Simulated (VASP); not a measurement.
# Mg27HO27 (a cell with a defect) in VASP: further runs, part 2 of 3

VASP 6.6.1.

### Step 3. Single point, r2SCAN

File POSCAR:

```
Mg27HO27
1.0
    0.0000000000      6.3815718500      6.3815718500
    6.3815718500      0.0000000000      6.3815718500
    6.3815718500      6.3815718500      0.0000000000
Mg O H
27 27 1
Direct
    0.0007723600      0.0003879700      0.0008540200
   -0.0003714100      0.0007307500      0.3339992000
    0.0000735600      0.0009462100      0.6679139300
    0.0000351600      0.3331270200      0.0001175100
    0.0008181400      0.3338843200      0.3343718200
    0.0007680000      0.3338812400      0.6673625500
    0.0007967800      0.6673884700      0.0008805500
    0.0032604400      0.6672527900      0.3342316200
   -0.0003924600      0.6670215600      0.6677108300
    0.3339165700      0.0007308200     -0.0002898500
    0.3201200200      0.0231697900      0.3202018300
    0.3271526300      0.0058747000      0.6728585800
    0.3342899000      0.3338839200      0.0009003500
    0.3341526300      0.3363546300      0.3342356600
    0.3339025200      0.3327288600      0.6677167100
    0.3341491500      0.6672530600      0.0033435500
    0.3353410600      0.6684481700      0.3354248400
    0.3200297300      0.6531785900      0.6902563800
    0.6678332600      0.0009450000      0.0001551700
    0.6727778800      0.0058746400      0.3272340500
    0.6673123400      0.0004366600      0.6673940700
    0.6672808800      0.3338817400      0.0008493800
    0.6676343700      0.3327289200      0.3339851900
    0.6678254400      0.3332094600      0.6679085400
    0.6676289500      0.6670216600     -0.0003105300
    0.6901734800      0.6531787200      0.3201121200
    0.6727564500      0.6602846200      0.6728380200
    0.1646994400      0.1700836800      0.1647816300
    0.1682012700      0.1675954800      0.4997916600
    0.1666748800      0.1672053700      0.8341898600
    0.1674918200      0.5005904700      0.1675731300
    0.1682586400      0.5013640300      0.5017055600
    0.1646652100      0.4977699000      0.8371060700
    0.1682604500      0.8347235700      0.1683440400
    0.1739572800      0.8346569500      0.5016611100
    0.1681910300      0.8328018700      0.8345865200
    0.4997100200      0.1675955300      0.1682822600
    0.5006178900      0.1653034400      0.5007003400
    0.4999003600      0.1673275200      0.8342850800
    0.5016231400      0.5013643400      0.1683418900
    0.5015548500      0.5071286700      0.5016367400
    0.4996846600      0.5013144800      0.8345811500
    0.5015784200      0.8346570500      0.1740389800
    0.5013641400      0.8344977000      0.5014474200
    0.5006119300      0.8337314700      0.8322653900
    0.8341078900      0.1672056500      0.1667573200
    0.8342020900      0.1673282600      0.4999826300
    0.8340383100      0.1671542100      0.8341205200
    0.8370218700      0.4977703400      0.1647485900
    0.8344985000      0.5013122900      0.4997686700
    0.8340946500      0.4997897300      0.8341766700
    0.8345045600      0.8328031600      0.1682718400
    0.8321845400      0.8337315400      0.5006949300
    0.8342068500      0.8330127900      0.8342882500
    0.4572311100      0.7900557000      0.4573179500
```

File INCAR.step1:

```
ALGO = Normal ; EDIFF = 1E-5
ENCUT = 580 ; GGA = PE
GGA_COMPAT = False ; ISMEAR = -1
LASPH = True ; LCHARG = False
LREAL = Auto ; LWAVE = True
NBANDS = 142 ; NELECT = 216.0
NELM = 120 ; PREC = Accurate
SIGMA = 0.01
```

File INCAR.step2:

```
ALGO = Normal ; EDIFF = 1E-6
ENCUT = 580 ; GGA_COMPAT = False
ISIF = 2 ; ISMEAR = -1
ISTART = 1 ; LASPH = True
LCHARG = False ; LMIXTAU = True
LREAL = Auto ; LWAVE = False
METAGGA = R2SCAN ; NBANDS = 142
NELECT = 216.0 ; NELM = 120
PREC = Accurate ; SIGMA = 0.01
```

File KPOINTS:

```
k-points
0
Gamma
  1 1 1
```

Potentials or basis: VASP PAW PBE potentials, release 64 (Mg, O, H).

Started as:

```
$ cat potpaw_PBE.64/Mg/POTCAR potpaw_PBE.64/O/POTCAR potpaw_PBE.64/H/POTCAR > POTCAR
$ cp INCAR.step1 INCAR
$ mpirun -np 1 vasp_gam > vasp.out
$ cp INCAR.step2 INCAR
$ mpirun -np 1 vasp_gam > vasp.out
```

OUTCAR:

```text
EDIFF = 1E-6
   ENCUT = 580
   ISIF = 2
   ISMEAR = -1
   ISTART = 1
   LASPH = True
   LREAL = Auto
   METAGGA = R2SCAN
   NELECT = 216.0
   NELM = 120
   PREC = Accurate

 ion  position               nearest neighbor table
   1  0.001  0.000  0.001-  30 2.12  46 2.12  48 2.13  52 2.13  36 2.13  34 2.14  20 2.95  12 2.95
                             4 3.00  10 3.00   2 3.00   7 3.01  19 3.01   3 3.01  16 3.01   8 3.01
   2  1.000  0.001  0.334-  34 2.12  47 2.12  46 2.12  53 2.13  28 2.13  35 2.18  11 2.94  20 2.96
                             8 2.99  23 3.00   1 3.00  21 3.00   4 3.01   9 3.01   5 3.01  17 3.01
   3  0.000  0.001  0.668-  48 2.12  35 2.12  54 2.13  47 2.13  29 2.14  36 2.14  12 3.00  19 3.00
                            24 3.00   6 3.01   1 3.01   5 3.01   7 3.01  21 3.01   2 3.02   9 3.02
   4  0.000  0.333  0.000-  33 2.10  49 2.10  28 2.10  46 2.12  30 2.12  51 2.12   1 3.00  22 3.00
                             6 3.00  15 3.01  23 3.01  10 3.01   2 3.01  25 3.01   9 3.01   7 3.02
   5  0.001  0.334  0.334-  29 2.12  50 2.12  47 2.13  31 2.13  28 2.13  49 2.13  26 2.84  11 2.84
                             6 3.00   3 3.01  24 3.01  13 3.01   7 3.01   2 3.01  23 3.01  14 3.02
   6  0.001  0.334  0.667-  51 2.12  30 2.12  48 2.13  29 2.13  50 2.13  32 2.14  12 2.95  27 2.95
                             4 3.00   9 3.00  15 3.00   5 3.00  24 3.01   3 3.01   8 3.01  14 3.01
   7  0.001  0.667  0.001-  52 2.12  36 2.12  54 2.13  31 2.13  49 2.13  33 2.13  26 2.84  18 2.84
[... 468 lines left out ...]
------------------------ aborting loop because EDIFF is reached ----------------------------------------

  FORCE on cell =-STRESS in cart. coord.  units (eV):
  Direction    XX          YY          ZZ          XY          YZ          ZX
  --------------------------------------------------------------------------------------
  -------------------------------------------------------------------------------------
  Total      -23.5705273    -23.5862515    -23.5705273     -1.9118958     -1.9118994     -1.9253482
  in kB      -72.6552323    -72.7037014    -72.6552323     -5.8933444     -5.8933554     -5.9348109
  external PRESSURE =     -72.6713887 kB  Pullay stress =       0.0000000 kB

 VOLUME and BASIS-vectors are now :
 -----------------------------------------------------------------------------
  energy-cutoff  :      580.00
  volume of cell :      519.77
      direct lattice vectors                 reciprocal lattice vectors
     0.000000000  6.381571850  6.381571850    -0.078350603  0.078350603  0.078350603
     6.381571850  0.000000000  6.381571850     0.078350603 -0.078350603  0.078350603
     6.381571850  6.381571850  0.000000000     0.078350603  0.078350603 -0.078350603

 POSITION                                       TOTAL-FORCE (eV/Angst)
 -----------------------------------------------------------------------------------
      0.00793      0.01038      0.00740         0.010659     -0.000066      0.010659
      2.13610      8.51064      6.38387        -0.003402     -0.019904      0.008062
      4.26838      4.26281      0.00651         0.005077      0.002355      0.000849
      2.12662      0.00097      2.12610         0.008781     -0.001948      0.008781
      4.26452      2.13904      2.13593        -0.009327     -0.009501      0.000947
      6.38951      4.26372      2.13559         0.009732      0.011411     -0.000654
[... 47 lines left out ...]
     10.64000     10.64762     10.63948         0.002138     -0.000513      0.002138
      7.96020      5.83626      7.95965         0.180445      0.178250      0.180445
 -----------------------------------------------------------------------------------
    total drift:                                0.508168      0.034221     -0.407973

  FREE ENERGIE OF THE ION-ELECTRON SYSTEM (eV)
  ---------------------------------------------------
  free  energy   TOTEN  =      -440.7639623370 eV

  energy  without entropy=     -440.7639623370  energy(sigma->0) =     -440.76396234
```

OUTCAR.step1:

```text
EDIFF = 1E-5
   ENCUT = 580
   GGA = PE
   ISMEAR = -1
   LASPH = True
   LREAL = Auto
[... 512 lines left out ...]
      6.38951      4.26372      2.13559         0.002439      0.003780     -0.001928
[... 47 lines left out ...]
     10.64000     10.64762     10.63948         0.001946     -0.002558      0.001946
      7.96020      5.83626      7.95965        -0.069950     -0.071259     -0.069950
 -----------------------------------------------------------------------------------
    total drift:                                0.426185     -0.053246     -0.488404

  FREE ENERGIE OF THE ION-ELECTRON SYSTEM (eV)
  ---------------------------------------------------
  free  energy   TOTEN  =      -326.1830639175 eV

  energy  without entropy=     -326.1830639175  energy(sigma->0) =     -326.18306392
```

OSZICAR.step1:

```text
N       E                     dE             d eps       ncg     rms          rms(c)
DAV:   1     0.220229688665E+04    0.22023E+04   -0.12642E+05   292   0.162E+03
DAV:   2    -0.109150631336E+03   -0.23114E+04   -0.22149E+04   432   0.354E+02
DAV:   3    -0.363798565043E+03   -0.25465E+03   -0.25259E+03   330   0.124E+02
DAV:   4    -0.368782351572E+03   -0.49838E+01   -0.49727E+01   344   0.186E+01
DAV:   5    -0.368823912204E+03   -0.41561E-01   -0.41521E-01   344   0.182E+00    0.375E+01
DAV:   6    -0.326282228313E+03    0.42542E+02   -0.20324E+02   344   0.342E+01    0.117E+01
DAV:   7    -0.326366999732E+03   -0.84771E-01   -0.60405E+00   320   0.531E+00    0.764E+00
DAV:   8    -0.326263790163E+03    0.10321E+00   -0.16206E+00   336   0.469E+00    0.194E+00
DAV:   9    -0.326186833115E+03    0.76957E-01   -0.21777E-01   360   0.129E+00    0.832E-01
DAV:  10    -0.326181911252E+03    0.49219E-02   -0.10609E-01   344   0.836E-01    0.273E-01
DAV:  11    -0.326183932826E+03   -0.20216E-02   -0.53808E-03   344   0.215E-01    0.257E-01
DAV:  12    -0.326183326845E+03    0.60598E-03   -0.34728E-03   384   0.220E-01    0.116E-01
DAV:  13    -0.326183112993E+03    0.21385E-03   -0.10614E-03   344   0.936E-02    0.560E-02
DAV:  14    -0.326183064291E+03    0.48702E-04   -0.24723E-04   336   0.529E-02    0.143E-02
DAV:  15    -0.326183063917E+03    0.37395E-06   -0.43499E-05   272   0.191E-02
   1 F= -.32618306E+03 E0= -.32618306E+03  d E =-.409508E-13
```

Run time: 13 min. Hardware: 1 thread of Intel Xeon 8481C, shared host; peak memory 0.85 GiB.

Results:

- Free energy: -440.7640 eV
- Largest force: 0.311 eV/Å

Forces on the atoms (eV/Å):
```
Mg   0.011  0.000  0.011
Mg  -0.003 -0.020  0.008
Mg   0.005  0.002  0.001
Mg   0.009 -0.002  0.009
Mg  -0.009 -0.010  0.001
Mg   0.010  0.011 -0.001
Mg  -0.009  0.003 -0.009
Mg   0.004  0.000  0.001
Mg  -0.003  0.007 -0.019
Mg   0.008 -0.020 -0.003
Mg   0.003 -0.038  0.003
Mg   0.031  0.008  0.006
Mg   0.001 -0.010 -0.009
Mg   0.001  0.003  0.001
Mg   0.008 -0.004 -0.020
Mg   0.001  0.000  0.004
Mg  -0.007 -0.005 -0.007
Mg   0.002  0.003 -0.035
Mg   0.001  0.002  0.005
Mg   0.006  0.008  0.031
Mg  -0.002 -0.001 -0.002
Mg  -0.001  0.011  0.010
Mg  -0.020 -0.004  0.008
Mg   0.001  0.006  0.001
Mg  -0.019  0.007 -0.003
Mg  -0.035  0.003  0.002
Mg   0.005  0.029  0.005
O    0.007  0.046  0.007
O   -0.015 -0.008 -0.001
O   -0.019  0.000  0.000
O    0.003  0.004  0.003
O   -0.003 -0.002  0.003
O    0.007  0.007  0.047
O   -0.003  0.004 -0.003
O    0.000 -0.004 -0.004
O   -0.016 -0.001 -0.008
O   -0.001 -0.008 -0.015
O    0.005 -0.003  0.005
O    0.000  0.002  0.002
O    0.003 -0.002 -0.003
O   -0.005  0.000 -0.005
O   -0.001 -0.015 -0.008
O   -0.004 -0.004  0.000
O   -0.168 -0.167 -0.168
O    0.005  0.005 -0.002
O    0.000  0.000 -0.019
O    0.002  0.002  0.000
O   -0.003 -0.003 -0.003
O    0.047  0.007  0.007
O   -0.008 -0.015 -0.001
O    0.000 -0.019  0.000
O   -0.008 -0.001 -0.016
O   -0.002  0.005  0.005
O    0.002 -0.001  0.002
H    0.180  0.178  0.180
```

Levels at points of the mesh, in eV from the Fermi level:
| k point | band 106 | band 107 | band 108 | band 109 | band 110 | band 111 |
| --- | --- | --- | --- | --- | --- | --- |
| (0.00, 0.00, 0.00) | -0.38 | -0.36 | -0.36 | 4.77 | 6.87 | 7.87 |

Caveat: the k points lie up to 0.85 Å⁻¹ apart, too coarse for converged energies, forces and pressures; the cell carries a net charge on a neutralising background, which shifts energy and pressure; the cell is charged against a uniform background, so pressure and absolute levels hang on convention; the PAW data sets were made with another functional, which shifts forces and pressure a little.

(Continued in part 3 of 3.)
